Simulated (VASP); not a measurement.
# BaF2 in VASP: notebook

Runs on BaF2. Level: PBE. Tasks: single point, relaxation of cell and atoms.

Everything below comes from runs of VASP 6.6.1. Logs are shortened: lines on timing, memory, paths and dates and some standing lists are left out, and cuts for length are marked.

## Step 1: The cell of the first run

The typed cell holds 3 atoms: a = 4.384 Å, b = 4.384 Å, c = 4.384 Å, α = 60.00°, β = 60.00°, γ = 60.00°.

## Step 2: Single point, PBE (atoms moved at random)

Input file INCAR:

```
PREC = Accurate ; ENCUT = 520
EDIFF = 1E-7 ; ISMEAR = 0
SIGMA = 0.02 ; LREAL = F
LASPH = T ; ALGO = Normal
NELM = 100 ; ISIF = 2
LWAVE = F ; LCHARG = F
```

Input file KPOINTS:

```
k-points
0
Gamma
  6 6 6
```

Input file POSCAR:

```
BaF2
1.0
    0.0000000000      3.1000500000      3.1000500000
    3.1000500000      0.0000000000      3.1000500000
    3.1000500000      3.1000500000      0.0000000000
Ba F
1 2
Direct
   -0.0021380000      0.0012430000      0.0002550000
    0.7523700000      0.7512690000      0.7484360000
    0.2527190000      0.2512130000      0.2513700000
```

Potentials or basis: VASP PAW PBE potentials, release 64 (Ba_sv, F).

On the command line:

```
$ cat potpaw_PBE.64/Ba_sv/POTCAR potpaw_PBE.64/F/POTCAR > POTCAR
$ mpirun -np 1 vasp_std > vasp.out
```

OUTCAR:

```text
PREC = Accurate
   ENCUT = 520
   EDIFF = 1E-7
   ISMEAR = 0
   LREAL = F
   LASPH = T
   NELM = 100
   ISIF = 2

 Found    112 irreducible k-points:

 Following reciprocal coordinates:
            Coordinates               Weight
  0.000000  0.000000  0.000000      1.000000
  0.166667  0.000000  0.000000      2.000000
  0.000000  0.166667  0.000000      2.000000
  0.000000  0.000000  0.166667      2.000000
  0.166667  0.166667  0.166667      2.000000
  0.333333  0.000000  0.000000      2.000000
   k-points           NKPTS =    112   k-points in BZ     NKDIM =    112   number of bands    NBANDS=     16
   number of dos      NEDOS =    301   number of ions     NIONS =      3
   total plane-waves  NPLWV =  46656
   dimension x,y,z NGX =    36 NGY =   36 NGZ =   36
   dimension x,y,z NGXF=    72 NGYF=   72 NGZF=   72
   ions per type =               1   2
   NGX,Y,Z   is equivalent  to a cutoff of  13.65, 13.65, 13.65 a.u.
   NGXF,Y,Z  is equivalent  to a cutoff of  27.30, 27.30, 27.30 a.u.
 SYSTEM =  unknown system
   PREC   = accura    normal or accurate (medium, high low for compatibility)
   ISTART =      0    job   : 0-new  1-cont  2-samecut
   ICHARG =      2    charge: 1-file 2-atom 10-const
   ISPIN  =      1    spin polarized calculation?
   LNONCOLLINEAR =      F non collinear calculations
   LSORBIT =      F    spin-orbit coupling
   LASPH  =      T    aspherical Exc in radial PAW
   ENCUT  =  520.0 eV  38.22 Ry    6.18 a.u.   8.15  8.15  8.15*2*pi/ulx,y,z
   NELM   =    100;   NELMIN=  2; NELMDL= -5     # of ELM steps
   EDIFF  = 0.1E-06   stopping-criterion for ELM
   LREAL  =      F    real-space projection
   EDIFFG = 0.1E-05   stopping-criterion for IOM
   NSW    =      0    number of steps for IOM
   IBRION =     -1    ionic relax: 0-MD 1-quasi-New 2-CG
   NFREE  =      0    steps in history (QN), initial steepest desc. (CG)
   ISIF   =      2    stress and relaxation
   ISYM   =      2    0-nonsym 1-usesym 2-fastsym
   POTIM  = 0.5000    time-step for ionic-motion
   TEBEG  =    0.0;   TEEND  =   0.0 temperature during run

   SCALEE = 1.0000    scale energy and forces
   PSTRESS=    0.0 pullay stress
   NELECT =      24.0000    total number of electrons
   NUPDOWN=      -1.0000    fix difference up-down
   EMIN   =  10.00;   EMAX   =-10.00  energy-range for DOS
   EFERMI =   0.00;   METHOD = LEGACY
   ISMEAR =     0;   SIGMA  =   0.02  broadening in eV -4-tet -1-fermi 0-gaus
   EFERMI_NEDOS =   21; number of points for ismear=-14 and -15
   IALGO  =     38    algorithm
   IMIX   =      4    mixing-type and parameters
     AMIX     =   0.40;   BMIX     =  1.00
     AMIX_MAG =   1.60;   BMIX_MAG =  1.00
  volume/ion in A,a.u.               =      19.86       134.03
  Fermi-wavevector in a.u.,A,eV,Ry     =   1.209019  2.284715 19.888011  1.461728
  Thomas-Fermi vector in A             =   2.344609
   LORBIT       =      0    0 simple, 1 ext, 2 COOP (PROOUT), +10 PAW based schemes
   GGA     = PE    functional components
   LHFCALC =     F    Hartree Fock is set to
   AEXX    =    0.0000 exact exchange contribution
   IVDW    =     0    specifies the selected vdW correction
   LEPSILON=     F    determine dielectric tensor
   LRPA    =     F    only Hartree local field effects (RPA)

   CSHIFT  =0.1000    complex shift for real part using Kramers Kronig

   OMEGAMAX=  -1.0    maximum frequency
 non-spin polarized calculation
 Gauss-broadening in eV      SIGMA  =   0.02
  energy-cutoff  :      520.00
  volume of cell :       59.58
 maximum number of plane-waves:      1639
 NGX is ok and might be reduce to    36
   NGX = 17   NGY = 17   NGZ = 17

 number of electron      24.0000002 magnetization

 Free energy of the ion-electron system (eV)
  ---------------------------------------------------
  ext. energy  EPLUGINS =         0.00000000
  ---------------------------------------------------
  free energy    TOTEN  =       -17.10783381 eV

  energy without entropy =      -17.10783381  energy(sigma->0) =      -17.10783381

 E-fermi :  -1.9644     XC(G=0):  -8.7008

 val. band max:       -2.0827324355   @ k =  -0.3333  -0.1667  -0.1667
 cond. band min:       4.6908335353   @ k =   0.0000   0.0000   0.0000
 fundamental gap:      6.7735659708
 Fermi energy:        -1.9644382212

 k-point     1 :       0.0000    0.0000    0.0000
  band No.  band energies     occupation
      1     -25.1712      2.00000
      2     -21.0041      2.00000
      3     -20.9548      2.00000
      4     -10.0089      2.00000
      5     -10.0077      2.00000
      6     -10.0062      2.00000
[... 8 lines left out ...]
     15       7.1095      0.00000
     16       9.3083      0.00000

 k-point     2 :       0.1667    0.0000    0.0000
  band No.  band energies     occupation
      1     -25.1208      2.00000
      2     -21.0353      2.00000
      3     -21.0116      2.00000
      4     -10.0563      2.00000
      5     -10.0498      2.00000
      6     -10.0456      2.00000
[... 8 lines left out ...]
     15       7.0991      0.00000
     16       9.0032      0.00000

 k-point     3 :       0.0000    0.1667    0.0000
  band No.  band energies     occupation
      1     -25.1208      2.00000
      2     -21.0352      2.00000
      3     -21.0116      2.00000
      4     -10.0591      2.00000
      5     -10.0499      2.00000
      6     -10.0430      2.00000
[... 8 lines left out ...]
     15       7.0997      0.00000
     16       9.0012      0.00000

 k-point     4 :       0.0000    0.0000    0.1667
  band No.  band energies     occupation
      1     -25.1204      2.00000
      2     -21.0356      2.00000
      3     -21.0122      2.00000
      4     -10.0589      2.00000
      5     -10.0487      2.00000
      6     -10.0430      2.00000
[... 8 lines left out ...]
     15       7.0973      0.00000
     16       9.0169      0.00000

 k-point     5 :       0.1667    0.1667    0.1667
  band No.  band energies     occupation
      1     -25.1212      2.00000
      2     -21.0348      2.00000
      3     -21.0110      2.00000
      4     -10.0576      2.00000
      5     -10.0493      2.00000
      6     -10.0466      2.00000
[... 8 lines left out ...]
     15       7.0978      0.00000
     16       8.9848      0.00000

 k-point     6 :       0.3333    0.0000    0.0000
  band No.  band energies     occupation
      1     -25.0143      2.00000
      2     -21.1712      2.00000
      3     -21.0607      2.00000
      4     -10.1367      2.00000
      5     -10.1289      2.00000
      6     -10.1237      2.00000
[... 8 lines left out ...]
     15       7.1053      0.00000
     16       8.3677      0.00000

 [... further k-points ...]
[... 5 lines left out ...]
  --------------------------------------------------------------------------------------
  -------------------------------------------------------------------------------------
  Total        0.8793934      0.8783526      0.8778888     -0.0030419     -0.0259016     -0.0333767
  in kB       23.6460009     23.6180140     23.6055441     -0.0817932     -0.6964673     -0.8974669
  external PRESSURE =      23.6231863 kB  Pullay stress =       0.0000000 kB

 VOLUME and BASIS-vectors are now :
 -----------------------------------------------------------------------------
  energy-cutoff  :      520.00
  volume of cell :       59.58
      direct lattice vectors                 reciprocal lattice vectors
     0.000000000  3.100050000  3.100050000    -0.161287721  0.161287721  0.161287721
     3.100050000  0.000000000  3.100050000     0.161287721 -0.161287721  0.161287721
     3.100050000  3.100050000  0.000000000     0.161287721  0.161287721 -0.161287721

 POSITION                                       TOTAL-FORCE (eV/Angst)
 -----------------------------------------------------------------------------------
      0.00464      3.09421      3.09728        -0.005535      0.051917      0.056372
      4.64916      4.65257      4.66136         0.020966     -0.003357     -0.026317
      1.55803      1.56270      1.56221        -0.015431     -0.048561     -0.030055
 -----------------------------------------------------------------------------------
    total drift:                                0.000057     -0.000084     -0.000180

  FREE ENERGIE OF THE ION-ELECTRON SYSTEM (eV)
  ---------------------------------------------------
  free  energy   TOTEN  =       -17.1078338126 eV

  energy  without entropy=      -17.1078338126  energy(sigma->0) =      -17.10783381
```

stdout:

```text
POSCAR found type information on POSCAR BaF
 POSCAR found :  2 types and       3 ions
 scaLAPACK will be used
 LDA part: xc-table for (Slater+PW92), standard interpolation
 POSCAR, INCAR and KPOINTS ok, starting setup
 FFT: planning ... GRIDC
 FFT: planning ... GRID_SOFT
 FFT: planning ... GRID
 WAVECAR not read
 entering main loop
```

Wall time 88 s (1 thread of Intel Xeon Platinum 8259CL at 2.50GHz (Skylake/Cascade Lake), shared host); peak memory 0.27 GiB.

What came out:

```yaml
Free_energy: -17.1078 eV
Pressure: 2.4 GPa
Largest_force: 0.077 eV/Å
Band_gap_on_the_k_mesh: 6.77 eV (least direct gap 6.83 eV)
```

Forces on the atoms (eV/Å):
```
Ba  -0.006  0.052  0.056
F    0.021 -0.003 -0.026
F   -0.015 -0.049 -0.030
```

Stress tensor (GPa, compression positive):
```
 2.36 -0.01 -0.09
-0.01  2.36 -0.07
-0.09 -0.07  2.36
```

Levels at points of the mesh, in eV from the valence-band top:
```
           k point  band 8  band 9  band 10  band 11  band 12  band 13  band 14  band 15  band 16
(0.00, 0.00, 0.00)   -1.48   -1.48    -0.07    -0.06    -0.06     6.77     9.19     9.19    11.39
(0.50, 0.00, 0.00)   -1.07   -0.65    -0.34    -0.16    -0.16     9.10     9.17     9.20     9.80
(0.00, 0.50, 0.00)   -1.07   -0.65    -0.34    -0.16    -0.15     9.11     9.17     9.20     9.80
(0.00, 0.00, 0.50)   -1.07   -0.66    -0.34    -0.16    -0.16     9.09     9.17     9.19     9.79
(0.50, 0.50, 0.50)   -1.09   -0.65    -0.34    -0.15    -0.15     9.13     9.18     9.20     9.81
(0.50, 0.50, 0.00)   -0.35   -0.35    -0.32    -0.32    -0.11     7.26     9.01    10.67    11.95
(0.00, 0.50, 0.50)   -0.35   -0.34    -0.32    -0.31    -0.11     7.26     9.01    10.67    11.94
(0.50, 0.00, 0.50)   -0.35   -0.34    -0.32    -0.31    -0.11     7.26     9.01    10.67    11.94
```

Caveat: the cell differs from its parent crystal (atoms moved at random); spin-orbit coupling is left out, which moves the levels of the heavy elements.

## Step 3: Relaxation of cell and atoms, PBE (20.46 Å³/atom)

This run uses another cell than the first one, of 20.46 Å³/atom.

Input file POSCAR:

```
BaF2
1.0
    0.0000000000      3.1307455606      3.1307455606
    3.1307455606      0.0000000000      3.1307455606
    3.1307455606      3.1307455606      0.0000000000
Ba F
1 2
Direct
    0.0000000000      0.0000000000      0.0000000000
    0.7500000000      0.7500000000      0.7500000000
    0.2500000000      0.2500000000      0.2500000000
```

Input file INCAR.step1:

```
  GGA = PE
  ISMEAR = 0
  SIGMA = 0.03
  LWAVE = F
  LCHARG = F
  NSW = 80
  PREC = Accurate
  LASPH = T
  LREAL = F
  ALGO = Normal
  EDIFF = 1E-7
  NELM = 120
  GGA_COMPAT = F
  IBRION = 2
  ISIF = 3
  EDIFFG = -0.002
  NELMIN = 4
  ENCUT = 840
  EFERMI = MIDGAP
  POTIM = 0.5
```

Input file INCAR.step4:

```
  GGA = PE
  ISMEAR = 0
  SIGMA = 0.03
  LWAVE = F
  LCHARG = F
  PREC = Accurate
  LASPH = T
  LREAL = F
  ALGO = Normal
  EDIFF = 1E-7
  NELM = 120
  GGA_COMPAT = F
  ISIF = 2
  ENCUT = 840
  EFERMI = MIDGAP
```

Input file KPOINTS:

```
Automatic mesh
0
Gamma
  8 8 8
  0 0 0
```

Potentials or basis: VASP PAW PBE potentials, release 64 (Ba_sv, F).

On the command line:

```
$ cat potpaw_PBE.64/Ba_sv/POTCAR potpaw_PBE.64/F/POTCAR > POTCAR
$ cp INCAR.step1 INCAR
$ cp POSCAR.step1 POSCAR
$ mpirun -np 1 vasp_std > vasp.out
$ cp CONTCAR POSCAR
$ mpirun -np 1 vasp_std > vasp.out
$ cp CONTCAR POSCAR
$ mpirun -np 1 vasp_std > vasp.out
$ cp CONTCAR POSCAR
$ cp INCAR.step4 INCAR
$ mpirun -np 1 vasp_std > vasp.out
```

OUTCAR:

```text
GGA = PE
   ISMEAR = 0
   PREC = Accurate
   LASPH = T
   LREAL = F
   EDIFF = 1E-7
   NELM = 120
   ISIF = 2
   ENCUT = 840
   EFERMI = MIDGAP

 ion  position               nearest neighbor table
   1  0.000  0.000  0.000-   2 2.72   2 2.72   2 2.72   2 2.72   3 2.72   3 2.72   3 2.72   3 2.72

   2  0.750  0.750  0.750-   1 2.72   1 2.72   1 2.72   1 2.72
   3  0.250  0.250  0.250-   1 2.72   1 2.72   1 2.72   1 2.72

  LATTYP: Found a face centered cubic cell.
 ALAT       =     6.2874718493

  Lattice vectors:
[... 636 lines left out ...]
      4     -10.5873      2.00000
      5     -10.4654      2.00000
      6     -10.4632      2.00000
[... 8 lines left out ...]
     15       7.0614      0.00000
     16       7.7720      0.00000

 [... further k-points ...]
[... 5 lines left out ...]
  --------------------------------------------------------------------------------------
  -------------------------------------------------------------------------------------
  Total       -0.0032464     -0.0032464     -0.0032464     -0.0000000     -0.0000000     -0.0000000
  in kB       -0.0837042     -0.0837042     -0.0837042     -0.0000000     -0.0000000     -0.0000000
  external PRESSURE =      -0.0837042 kB  Pullay stress =       0.0000000 kB

 VOLUME and BASIS-vectors are now :
 -----------------------------------------------------------------------------
  energy-cutoff  :      840.00
  volume of cell :       62.14
      direct lattice vectors                 reciprocal lattice vectors
     0.000000000  3.143735925  3.143735925    -0.159046438  0.159046438  0.159046438
     3.143735925  0.000000000  3.143735925     0.159046438 -0.159046438  0.159046438
     3.143735925  3.143735925  0.000000000     0.159046438  0.159046438 -0.159046438

 POSITION                                       TOTAL-FORCE (eV/Angst)
 -----------------------------------------------------------------------------------
      0.00000      0.00000      0.00000         0.000000      0.000000     -0.000000
      4.71560      4.71560      4.71560         0.000000      0.000000      0.000000
      1.57187      1.57187      1.57187        -0.000000     -0.000000     -0.000000
 -----------------------------------------------------------------------------------
    total drift:                               -0.000000     -0.000000      0.000000

  FREE ENERGIE OF THE ION-ELECTRON SYSTEM (eV)
  ---------------------------------------------------
  free  energy   TOTEN  =       -17.1400204753 eV

  energy  without entropy=      -17.1400204753  energy(sigma->0) =      -17.14002048
```

It took 5.8 min on 1 thread of Intel Xeon Platinum 8488C (Sapphire Rapids), shared host; peak memory 0.29 GiB.

What came out:

```yaml
Free_energy: -17.1400 eV
Relaxed_volume: 20.71 Å³/atom
Relaxed_cell: a = 4.446 Å, b = 4.446 Å, c = 4.446 Å, α = 60.00°, β = 60.00°, γ = 60.00°
Space_group_after_relaxing_to_0.1_Å: Fm-3m (No. 225)
Energy_gained_by_relaxing: 0.7 meV/atom
Ionic_steps: 4
Pressure_after_relaxing: 0.0 GPa
Band_gap_on_the_k_mesh: 6.59 eV (least direct gap 6.64 eV)
```

Step by step:
| step | energy change (eV) | largest force (eV/Å) | pressure (GPa) | volume (Å³) |
| --- | --- | --- | --- | --- |
| 1 | 0.0000 | 0.0000 | 0.67 | 61.37 |
| 2 | -0.0016 | 0.0000 | -0.01 | 62.14 |
| 3 | -0.0020 | 0.0000 | -0.01 | 62.14 |
| 4 | -0.0020 | 0.0000 | -0.01 | 62.14 |

Final structure:
```xyz
3
Lattice="0.0000 3.1437 3.1437 3.1437 0.0000 3.1437 3.1437 3.1437 0.0000" Properties=species:S:1:pos:R:3 pbc="T T T"
Ba    0.0000    0.0000    0.0000
F     4.7156    4.7156    4.7156
F     1.5719    1.5719    1.5719
```

Caveat: spin-orbit coupling is left out, which moves the levels of the heavy elements.
